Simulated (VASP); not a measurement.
# SnGeSe3 (R-3m) in VASP: a series of runs

Runs on SnGeSe3. Level: PBE. Tasks: relaxation of cell and atoms.

Program: VASP 6.6.1. These are calculated values, not measurements. Logs are shortened: lines on timing, memory, paths and dates and some standing lists are left out, and cuts for length are marked.

### Step 1. The cell of the first run

It takes space group R-3m (No. 166, trigonal). The conventional cell has a = 5.537 Å, b = 5.537 Å, c = 14.525 Å, α = 90.00°, β = 90.00°, γ = 120.00°. Sn (site symmetry -3m) has 6 Se at 2.90 Å within 3.8 Å. Within 3.6 Å of Ge (site symmetry -3m) lie 6 Se at 2.77 Å. Within 3.6 Å of Se (site symmetry 2/m) lie 4 Se at 2.77 Å and 2 Ge at 2.77 Å and 2 Sn at 2.90 Å.

The cell was generated, and may not be a known phase.

### Step 2. Relaxation of cell and atoms, PBE

Input file INCAR:

```
PREC = Accurate ; ENCUT = 500
EDIFF = 1E-7 ; ISMEAR = 0
SIGMA = 0.15 ; LREAL = False
LASPH = True ; NELM = 120
ALGO = Normal ; ISIF = 3
LWAVE = False ; LCHARG = False
GGA = PE ; IBRION = 2
NSW = 36 ; EDIFFG = -0.08
GGA_COMPAT = False ; NELMIN = 4
```

Input file KPOINTS:

```
regular mesh
0
Gamma
  3 3 3
```

Input file POSCAR:

```
SnGeSe3
1.0
    2.7684979500      1.5983930300      4.8416100300
   -2.7684979500      1.5983930300      4.8416100300
    0.0000000000     -3.1967860700      4.8416100300
Sn Ge Se
1 1 3
Direct
    0.5000000000      0.5000000000      0.5000000000
    0.0000000000      0.0000000000      0.0000000000
    0.5000000000      0.5000000000      0.0000000000
    0.0000000000      0.5000000000      0.5000000000
    0.5000000000      0.0000000000      0.5000000000
```

Potentials or basis: VASP PAW PBE potentials, release 64 (Sn_d, Ge_d, Se).

Command:

```bash
> cat potpaw_PBE.64/Sn_d/POTCAR potpaw_PBE.64/Ge_d/POTCAR potpaw_PBE.64/Se/POTCAR > POTCAR
> mpirun -np 1 vasp_std > vasp.out
```

OUTCAR:

```text
PREC = Accurate
   ENCUT = 500
   EDIFF = 1E-7
   ISMEAR = 0
   LREAL = False
   LASPH = True
   NELM = 120
   ISIF = 3
   GGA = PE
   IBRION = 2
   NSW = 36
   EDIFFG = -0.08
   NELMIN = 4

 ion  position               nearest neighbor table
   1  0.500  0.500  0.500-   3 2.90   3 2.90   5 2.90   4 2.90   5 2.90   4 2.90
   2  0.000  0.000  0.000-   4 2.77   5 2.77   4 2.77   5 2.77   3 2.77   3 2.77
   3  0.500  0.500  0.000-   4 2.77   5 2.77   5 2.77   4 2.77   2 2.77   2 2.77   1 2.90   1 2.90

   4  0.000  0.500  0.500-   2 2.77   3 2.77   2 2.77   3 2.77   5 2.77   5 2.77   1 2.90   1 2.90

   5  0.500  0.000  0.500-   2 2.77   3 2.77   3 2.77   2 2.77   4 2.77   4 2.77   1 2.90   1 2.90

  LATTYP: Found a trigonal (rhomboedric) cell.
 ALAT       =     5.8017780775
 COS(alpha) =     0.5445966900

  Lattice vectors:

 A1 = (   2.7684979500,   1.5983930300,   4.8416100300)
 A2 = (  -2.7684979500,   1.5983930300,   4.8416100300)
 A3 = (   0.0000000000,  -3.1967860700,   4.8416100300)

Analysis of symmetry for initial positions (statically):
=====================================================================
 Subroutine PRICEL returns:
 Original cell was already a primitive cell.

 Routine SETGRP: Setting up the symmetry group for a
 trigonal (rhombohedral) supercell.

 Subroutine GETGRP returns: Found 12 space group operations
 (whereof 12 operations were pure point group operations)
 out of a pool of 12 trial point group operations.

The static configuration has the point symmetry D_3d.

Analysis of symmetry for dynamics (positions and initial velocities):
=====================================================================
 Subroutine PRICEL returns:
 Original cell was already a primitive cell.

 Routine SETGRP: Setting up the symmetry group for a
 trigonal (rhombohedral) supercell.

 Subroutine GETGRP returns: Found 12 space group operations
 (whereof 12 operations were pure point group operations)
 out of a pool of 12 trial point group operations.

The dynamic configuration has the point symmetry D_3d.

 Subroutine INISYM returns: Found 12 space group operations
 (whereof 12 operations are pure point group operations),
 and found     1 'primitive' translations

----------------------------------------------------------------------------------------

                                     Primitive cell

  volume of cell :     128.5490

[... 65 lines left out ...]
 SYSTEM =  unknown system
   PREC   = accura    normal or accurate (medium, high low for compatibility)
   ISTART =      0    job   : 0-new  1-cont  2-samecut
   ICHARG =      2    charge: 1-file 2-atom 10-const
   ISPIN  =      1    spin polarized calculation?
   LNONCOLLINEAR =      F non collinear calculations
   LSORBIT =      F    spin-orbit coupling
   LASPH  =      T    aspherical Exc in radial PAW
   ENCUT  =  500.0 eV  36.75 Ry    6.06 a.u.  10.58 10.58 10.58*2*pi/ulx,y,z
   NELM   =    120;   NELMIN=  4; NELMDL= -5     # of ELM steps
   EDIFF  = 0.1E-06   stopping-criterion for ELM
   LREAL  =      F    real-space projection
   EDIFFG = -.8E-01   stopping-criterion for IOM
   NSW    =     36    number of steps for IOM
   IBRION =      2    ionic relax: 0-MD 1-quasi-New 2-CG
   NFREE  =      1    steps in history (QN), initial steepest desc. (CG)
   ISIF   =      3    stress and relaxation
   ISYM   =      2    0-nonsym 1-usesym 2-fastsym
   POTIM  = 0.5000    time-step for ionic-motion
   TEBEG  =    0.0;   TEEND  =   0.0 temperature during run
   PSTRESS=    0.0 pullay stress
   NELECT =      46.0000    total number of electrons
   NUPDOWN=      -1.0000    fix difference up-down
   EMIN   =  10.00;   EMAX   =-10.00  energy-range for DOS
   EFERMI =   0.00;   METHOD = LEGACY
   ISMEAR =     0;   SIGMA  =   0.15  broadening in eV -4-tet -1-fermi 0-gaus
   EFERMI_NEDOS =   21; number of points for ismear=-14 and -15
   IALGO  =     38    algorithm
   IMIX   =      4    mixing-type and parameters
     AMIX     =   0.40;   BMIX     =  1.00
     AMIX_MAG =   1.60;   BMIX_MAG =  1.00
  volume/ion in A,a.u.               =      25.71       173.50
  Fermi-wavevector in a.u.,A,eV,Ry     =   1.162263  2.196359 18.379509  1.350856
  Thomas-Fermi vector in A             =   2.298826
   LORBIT       =      0    0 simple, 1 ext, 2 COOP (PROOUT), +10 PAW based schemes
   GGA     = PE    functional components
   LHFCALC =     F    Hartree Fock is set to
   AEXX    =    0.0000 exact exchange contribution
   IVDW    =     0    specifies the selected vdW correction
   LEPSILON=     F    determine dielectric tensor
   LRPA    =     F    only Hartree local field effects (RPA)
 conjugate gradient relaxation of ions
 non-spin polarized calculation
 Gauss-broadening in eV      SIGMA  =   0.15
  energy-cutoff  :      500.00
  volume of cell :      128.55
 maximum number of plane-waves:      3275
 NGX is ok and might be reduce to    42

--------------------------------------- Ionic step        1  -------------------------------------------

 number of electron      46.0000012 magnetization

 Free energy of the ion-electron system (eV)
  ---------------------------------------------------
  ext. energy  EPLUGINS =         0.00000000
  ---------------------------------------------------
  free energy    TOTEN  =       -17.05690149 eV

  energy without entropy =      -17.03716814  energy(sigma->0) =      -17.04703481

------------------------ aborting loop because EDIFF is reached ----------------------------------------

  FORCE on cell =-STRESS in cart. coord.  units (eV):
  Direction    XX          YY          ZZ          XY          YZ          ZX
  --------------------------------------------------------------------------------------
  -------------------------------------------------------------------------------------
  Total       11.7590108     11.7590108     -0.3682635      0.0000000      0.0000000      0.0000000
  in kB      146.5590133    146.5590127     -4.5898702      0.0000000      0.0000000      0.0000000
  external PRESSURE =      96.1760519 kB  Pullay stress =       0.0000000 kB
[... 182 lines left out ...]
--------------------------------------- Ionic step        6  -------------------------------------------

 number of electron      45.9999991 magnetization

 Free energy of the ion-electron system (eV)
  ---------------------------------------------------
  ext. energy  EPLUGINS =         0.00000000
  ---------------------------------------------------
  free energy    TOTEN  =       -17.93079278 eV

  energy without entropy =      -17.89250532  energy(sigma->0) =      -17.91164905

 E-fermi :   3.6400     XC(G=0):  -8.8094

 val. band max:        3.6329955180   @ k =   0.3333  -0.0000  -0.0000
 cond. band min:       3.6484426705   @ k =  -0.3333   0.3333   0.0000
 fundamental gap:      0.0154471525
 Fermi energy:         3.6399977312

 k-point     1 :       0.0000    0.0000    0.0000
  band No.  band energies     occupation
      1     -21.7593      2.00000
      2     -21.7457      2.00000
      3     -21.7457      2.00000
      4     -21.7115      2.00000
      5     -21.7115      2.00000
      6     -18.0286      2.00000
[... 201 lines left out ...]
  FREE ENERGIE OF THE ION-ELECTRON SYSTEM (eV)
  ---------------------------------------------------
  free  energy   TOTEN  =       -17.9307927824 eV

  energy  without entropy=      -17.8925053244  energy(sigma->0) =      -17.91164905

 reached required accuracy - stopping structural energy minimisation
```

CONTCAR:

```text
SnGeSe3
   1.00000000000000
     3.0021479405832627    1.7332909139518609    4.6764273489101500
    -3.0021479405832627    1.7332909139518609    4.6764273489101500
     0.0000000000000000   -3.4665818383806477    4.6764273487797272
  Sn              Ge              Se
     1     1     3
Direct
     0.5000000000000000    0.5000000000000000    0.5000000000000000
     0.0000000000000000    0.0000000000000000    1.0000000000000000
     0.5000000000000000    0.5000000000000000    0.0000000000000000
     0.0000000000000000    0.5000000000000000    0.5000000000000000
     0.5000000000000000    0.0000000000000000    0.5000000000000000

  0.00000000E+00  0.00000000E+00  0.00000000E+00
  0.00000000E+00  0.00000000E+00  0.00000000E+00
  0.00000000E+00  0.00000000E+00  0.00000000E+00
  0.00000000E+00  0.00000000E+00  0.00000000E+00
  0.00000000E+00  0.00000000E+00  0.00000000E+00
```

Run time: 3.3 min. Hardware: 1 thread of Intel Xeon 8481C, shared host; peak memory 0.27 GiB.

Results:

```yaml
Free_energy: -17.9308 eV
Relaxed_volume: 29.20 Å³/atom
Relaxed_cell: a = 5.821 Å, b = 5.821 Å, c = 5.821 Å, α = 62.09°, β = 62.09°, γ = 62.09°
Space_group_after_relaxing_to_0.1_Å: R-3m (No. 166)
Energy_gained_by_relaxing: 174.8 meV/atom
Ionic_steps: 6
Pressure_after_relaxing: 0.1 GPa
Band_gap_on_the_k_mesh: zero (bands 23 and 24 overlap by 0.70 eV)
```

The path:
| step | energy change (eV) | largest force (eV/Å) | pressure (GPa) | volume (Å³) |
| --- | --- | --- | --- | --- |
| 1 | 0.0000 | 0.0000 | 9.62 | 128.55 |
| 2 | -0.7511 | 0.0000 | -2.90 | 158.81 |
| 3 | -0.8381 | 0.0000 | -0.65 | 149.63 |
| 4 | -0.8383 | 0.0000 | -0.79 | 150.08 |
| 5 | -0.8675 | 0.0000 | -0.30 | 147.61 |
| 6 | -0.8739 | 0.0000 | 0.06 | 146.01 |

Final structure:
```
CELL_PARAMETERS angstrom
3.00215 1.73329 4.67643
-3.00215 1.73329 4.67643
0.00000 -3.46658 4.67643
ATOMIC_POSITIONS crystal
Sn 0.50000 0.50000 0.50000
Ge 0.00000 0.00000 0.00000
Se 0.50000 0.50000 0.00000
Se 0.00000 0.50000 0.50000
Se 0.50000 0.00000 0.50000
```

Levels at points of the mesh, in eV from the Fermi level:
```
           k point  band 19  band 20  band 21  band 22  band 23  band 24  band 25  band 26  band 27
(0.00, 0.00, 0.00)    -4.04    -2.87    -2.87     0.55     0.65     1.34     1.34     3.12     3.99
```

Caveat: the k points lie up to 0.43 Å⁻¹ apart in the final cell, too coarse for converged energies and pressures of a metal; spin-orbit coupling is left out, which moves the levels of the heavy elements.

### Step 3. Relaxation of cell and atoms, PBE

This run uses another cell than the first one, of 32.37 Å³/atom.

Input file INCAR:

```
PREC = Accurate
ENCUT = 500
EDIFF = 1E-7
ISMEAR = 0
SIGMA = 0.15
LREAL = F
LASPH = T
NELM = 120
ALGO = Normal
ISIF = 3
LWAVE = F
LCHARG = F
GGA = PE
IBRION = 2
NSW = 36
EDIFFG = -0.08
GGA_COMPAT = F
NELMIN = 4
```

Input file KPOINTS:

```
Automatic mesh
0
Gamma
  3 3 3
```

Input file POSCAR:

```
SnGeSe3
1.0
    3.2554604100      1.8795409400      4.4079816600
   -3.2554604100      1.8795409400      4.4079816600
    0.0000000000     -3.7590818900      4.4079816600
Sn Ge Se
1 1 3
Direct
    0.0000000000      0.0000000000      0.0000000000
    0.5000000000      0.5000000000      0.5000000000
    0.5000000000      0.5000000000      0.0000000000
    0.0000000000      0.5000000000      0.5000000000
    0.5000000000      0.0000000000      0.5000000000
```

Potentials or basis: VASP PAW PBE potentials, release 64 (Sn_d, Ge_d, Se).

Command:

```bash
> cat potpaw_PBE.64/Sn_d/POTCAR potpaw_PBE.64/Ge_d/POTCAR potpaw_PBE.64/Se/POTCAR > POTCAR
> mpirun -np 1 vasp_std > vasp.out
```

Run time: 3.6 min. Hardware: 1 thread of Intel Xeon (Emerald Rapids), shared host; peak memory 0.28 GiB.

The run converged. Its results:

| Property | Result |
| --- | --- |
| Free energy | -18.5621 eV |
| Relaxed volume | 27.33 Å³/atom |
| Relaxed cell | a = 5.419 Å, b = 5.419 Å, c = 5.419 Å, α = 70.40°, β = 70.40°, γ = 70.40° |
| Space group after relaxing (to 0.1 Å) | R-3m (No. 166) |
| Energy gained by relaxing | 92.2 meV/atom |
| Ionic steps | 5 |
| Pressure after relaxing | 0.1 GPa |
| Band gap on the k mesh | zero (bands 23 and 24 overlap by 1.23 eV) |

Stress tensor (GPa, compression positive):
```
 0.14  0.00  0.00
 0.00  0.14  0.00
 0.00  0.00 -0.04
```

The path:
| step | energy change (eV) | largest force (eV/Å) | pressure (GPa) | volume (Å³) |
| --- | --- | --- | --- | --- |
| 1 | 0.0000 | 0.0000 | -5.05 | 161.83 |
| 2 | -0.4285 | 0.0000 | -0.26 | 139.08 |
| 3 | -0.4292 | 0.0000 | 0.01 | 138.26 |
| 4 | -0.4514 | 0.0000 | 0.02 | 137.52 |
| 5 | -0.4608 | 0.0000 | 0.08 | 136.67 |

Final structure:
```
CELL_PARAMETERS angstrom
3.12348 1.80334 4.04384
-3.12348 1.80334 4.04384
0.00000 -3.60669 4.04384
ATOMIC_POSITIONS crystal
Sn 0.00000 0.00000 0.00000
Ge 0.50000 0.50000 0.50000
Se 0.50000 0.50000 0.00000
Se 0.00000 0.50000 0.50000
Se 0.50000 0.00000 0.50000
```

Levels at points of the mesh, in eV from the Fermi level:
| k point | band 21 | band 22 | band 23 | band 24 | band 25 | band 26 |
| --- | --- | --- | --- | --- | --- | --- |
| (0.00, 0.00, 0.00) | -2.97 | 0.16 | 0.85 | 0.85 | 0.85 | 3.79 |

Caveat: the k points lie up to 0.42 Å⁻¹ apart in the final cell, too coarse for converged energies and pressures of a metal; the volume moved by over 15 % at a fixed basis, so the end points are rough; spin-orbit coupling is left out, which moves the levels of the heavy elements.

The gap in the log of VASP goes by the Fermi energy; the results here count the filled bands.